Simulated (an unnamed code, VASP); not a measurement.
**BN: VASP beside the unnamed code**

```
B N
1.0
     2.48834    0.00000    0.00000
    -1.24417    2.15497    0.00000
     0.00000    0.00000    6.49548
B N
2 2
Direct
  0.33359 0.66641 0.25000
  0.66641 0.33359 0.75000
  0.33422 0.66578 0.75000
  0.66578 0.33422 0.25000
```

Alike in both runs: task single point; functional HSE06; k mesh 8 × 8 × 3; occupations fermi-dirac, width 0.01 eV; no spin polarisation.

```csv
,VASP,unnamed code
version,VASP 6.6.1,unnamed code
potentials or method,"VASP PAW PBE potentials, release 64 (B, N)",plane-wave PAW DFT
plane-wave cutoff (eV),520,420
valence electrons in the cell,16,16
```

```csv
,VASP,unnamed code,unnamed code less VASP
gap on the k mesh at the Fermi level (eV),5.54,5.55,+0.008
```

How long it took:

- unnamed code: 6.5 min of wall time on 1 NVIDIA H100 GPU, with 2 threads of an AMD EPYC 7R13 (Zen 3).

Each time is that of a single run on a shared host, so it is rough. A run may also have computed things that aren't shown. The unnamed code was a development build.
